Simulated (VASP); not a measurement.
# PtSO in VASP: further runs, part 2 of 2

VASP 6.6.1. Earlier steps stand in the parts before.

**3. Single point, r2SCAN**

Contents of POSCAR:

```
PtSO
1.0
    3.3411720769      0.0000000000      0.0000000000
   -1.6705860384      2.8935398970      0.0000000000
    0.0000000000      0.0000000000     18.3910000000
Pt O S
1 1 1
Direct
    0.0000000000      0.0000000000      0.4982518966
    0.3333333333      0.6666666667      0.5650042791
    0.3333333333      0.6666666667      0.4349957209
```

Contents of INCAR.step1:

```
SYSTEM = PtSO
ALGO = Normal
DIPOL = 0.5 0.5 0.499
EDIFF = 1E-5
EFIELD = -0.2
ENCUT = 580
GGA = PE
GGA_COMPAT = .FALSE.
IDIPOL = 3
ISMEAR = -1
LASPH = .TRUE.
LCHARG = .FALSE.
LDIPOL = .TRUE.
LREAL = .FALSE.
LWAVE = .TRUE.
NBANDS = 18
NELM = 120
NELMDL = -8
PREC = Accurate
SIGMA = 0.02
```

Contents of INCAR.step2:

```
SYSTEM = PtSO
ALGO = Normal
DIPOL = 0.5 0.5 0.499
EDIFF = 1E-6
EFIELD = -0.2
ENCUT = 580
GGA_COMPAT = .FALSE.
IDIPOL = 3
ISIF = 2
ISMEAR = -1
ISTART = 1
LASPH = .TRUE.
LCHARG = .FALSE.
LDIPOL = .TRUE.
LMIXTAU = .TRUE.
LREAL = .FALSE.
LWAVE = .FALSE.
METAGGA = R2SCAN
NBANDS = 18
NELM = 120
PREC = Accurate
SIGMA = 0.02
```

Contents of KPOINTS:

```
k-points
0
G
  12 12 1
  0 0 0
```

Potentials or basis: VASP PAW PBE potentials, release 64 (Pt, O, S).

Started as:

```sh
> cat potpaw_PBE.64/Pt/POTCAR potpaw_PBE.64/O/POTCAR potpaw_PBE.64/S/POTCAR > POTCAR
> cp INCAR.step1 INCAR
> mpirun -np 1 vasp_std > vasp.out
> cp INCAR.step2 INCAR
> mpirun -np 1 vasp_std > vasp.out
```

OUTCAR:

```text
SYSTEM = PtSO
   EDIFF = 1E-6
   ENCUT = 580
   ISIF = 2
   ISMEAR = -1
   ISTART = 1
   LASPH = .TRUE.
   LREAL = .FALSE.
   METAGGA = R2SCAN
   NELM = 120
   PREC = Accurate

 ion  position               nearest neighbor table
   1  0.000  0.000  0.498-   3 2.25   3 2.25   3 2.25   2 2.29   2 2.29   2 2.29
   2  0.333  0.667  0.565-   1 2.29   1 2.29   1 2.29
   3  0.333  0.667  0.435-   1 2.25   1 2.25   1 2.25

  LATTYP: Found a hexagonal cell.
 ALAT       =     3.3411720769
 C/A-ratio  =     5.5043558298

[... 590 lines left out ...]
  Direction    XX          YY          ZZ          XY          YZ          ZX
  --------------------------------------------------------------------------------------
  -------------------------------------------------------------------------------------
  Total        0.0976772      0.0976772     -0.0074355      0.0000000      0.0000000     -0.0000000
  in kB        0.8801773      0.8801773     -0.0670019      0.0000000      0.0000000     -0.0000000
  external PRESSURE =       0.5644509 kB  Pullay stress =       0.0000000 kB

 VOLUME and BASIS-vectors are now :
 -----------------------------------------------------------------------------
  energy-cutoff  :      580.00
  volume of cell :      177.80
      direct lattice vectors                 reciprocal lattice vectors
     3.341172077  0.000000000  0.000000000     0.299296168  0.172798723  0.000000000
    -1.670586038  2.893539897  0.000000000     0.000000000  0.345597447  0.000000000
     0.000000000  0.000000000 18.391000000     0.000000000  0.000000000  0.054374422

 POSITION                                       TOTAL-FORCE (eV/Angst)
 -----------------------------------------------------------------------------------
      0.00000      0.00000      9.16335         0.000000     -0.000000     -0.026906
     -0.00000      1.92903     10.39099         0.000000     -0.000000      0.011519
     -0.00000      1.92903      8.00001        -0.000000      0.000000      0.015387
 -----------------------------------------------------------------------------------
    total drift:                               -0.000000      0.000001      0.001066

  FREE ENERGIE OF THE ION-ELECTRON SYSTEM (eV)
  ---------------------------------------------------
  free  energy   TOTEN  =       -64.3580721956 eV

  energy  without entropy=      -64.3580721797  energy(sigma->0) =      -64.35807219

 vacuum level on the upper side and lower side of the slab         6.200         0.011
```

OUTCAR.step1:

```text
SYSTEM = PtSO
   EDIFF = 1E-5
   ENCUT = 580
   GGA = PE
   ISMEAR = -1
   LASPH = .TRUE.
   LREAL = .FALSE.
   NELM = 120
   NELMDL = -8
   PREC = Accurate

[... 618 lines left out ...]
     -0.00000      1.92903     10.39099         0.000000      0.000000      0.233546
     -0.00000      1.92903      8.00001        -0.000000      0.000000     -0.267172
 -----------------------------------------------------------------------------------
    total drift:                               -0.000000      0.000000      0.002275

  FREE ENERGIE OF THE ION-ELECTRON SYSTEM (eV)
  ---------------------------------------------------
  free  energy   TOTEN  =       -14.1311434885 eV

  energy  without entropy=      -14.1311430704  energy(sigma->0) =      -14.13114328

 vacuum level on the upper side and lower side of the slab         6.116        -0.046
```

It took 5.3 min on 1 thread of AMD EPYC 7R13 (Zen 3), shared host; peak memory 0.39 GiB.

Results:

| Quantity | Value |
| --- | --- |
| Free energy | -64.3581 eV |
| Largest force | 0.027 eV/Å |
| Band gap on the k mesh | 0.62 eV (least direct gap 0.84 eV) |

Forces on the atoms (eV/Å):
```
Pt   0.000  0.000 -0.027
O    0.000  0.000  0.012
S    0.000  0.000  0.015
```

Levels at points of the mesh, in eV from the valence-band top:
```tsv
k point	band 7	band 8	band 9	band 10	band 11	band 12	band 13	band 14	band 15	band 16
(0.00, 0.00, 0.00)	-4.64	-1.86	-0.83	-0.05	-0.05	1.62	1.62	3.33	4.28	5.62
(0.50, 0.00, 0.00)	-3.85	-3.04	-2.10	-1.74	-1.42	1.21	1.89	5.15	7.26	8.60
```

Caveat: the PAW data sets were made with another functional, which shifts forces and pressure a little; spin-orbit coupling is left out, which moves the levels of the heavy elements.

**4. Single point, r2SCAN**

This run uses another cell than the first one.

Contents of POSCAR:

```
PtSO
1.0
    3.3411720769      0.0000000000      0.0000000000
   -1.6705860384      2.8935398970      0.0000000000
    0.0000000000      0.0000000000     29.9695999992
Pt O S
1 1 1
Direct
    0.0000000000      0.0000000000      0.3663234440
    0.3333333333      0.6666666667      0.4072863887
    0.3333333333      0.6666666667      0.3275059647
```

Contents of INCAR.step1:

```
PREC = Accurate
ENCUT = 580
ISMEAR = -1
SIGMA = 0.02
LREAL = F
LASPH = T
NELM = 120
LDIPOL = T
IDIPOL = 3
DIPOL = 0.5 0.5 0.367
NBANDS = 18
GGA = PE
ALGO = Normal
EDIFF = 1E-5
LWAVE = T
LCHARG = F
GGA_COMPAT = F
NELMDL = -8
```

Contents of INCAR.step2:

```
PREC = Accurate
ENCUT = 580
EDIFF = 1E-6
ISMEAR = -1
SIGMA = 0.02
LREAL = F
LASPH = T
NELM = 120
ALGO = Normal
ISIF = 2
LWAVE = F
LCHARG = F
LDIPOL = T
IDIPOL = 3
DIPOL = 0.5 0.5 0.367
METAGGA = R2SCAN
LMIXTAU = T
NBANDS = 18
ISTART = 1
GGA_COMPAT = F
```

Contents of KPOINTS:

```
Automatic mesh
0
Gamma
  12 12 1
```

Started as:

```sh
> cat potpaw_PBE.64/Pt/POTCAR potpaw_PBE.64/O/POTCAR potpaw_PBE.64/S/POTCAR > POTCAR
> cp INCAR.step1 INCAR
> mpirun -np 1 vasp_std > vasp.out
> cp INCAR.step2 INCAR
> mpirun -np 1 vasp_std > vasp.out
```

It took 9 min on 1 thread of AMD EPYC 7R13 (Zen 3), shared host; peak memory 0.54 GiB.

Results (log left out):

- Free energy: -64.3904 eV
- Largest force: 0.042 eV/Å
- Band gap on the k mesh: 0.64 eV (least direct gap 0.86 eV)

Forces in eV/Å, atoms in the order of the input:
```
Pt   0.000  0.000 -0.040
O    0.000  0.000  0.042
S    0.000  0.000 -0.002
```

Levels at points of the mesh, in eV from the valence-band top:
```
           k point  band 8  band 9  band 10  band 11  band 12  band 13  band 14  band 15
(0.00, 0.00, 0.00)   -1.83   -0.83    -0.05    -0.05     1.63     1.63     3.38     4.77
(0.50, 0.00, 0.00)   -3.03   -2.09    -1.75    -1.41     1.21     1.90     5.19     7.35
```

Caveat: the PAW data sets were made with another functional, which shifts forces and pressure a little; spin-orbit coupling is left out, which moves the levels of the heavy elements.
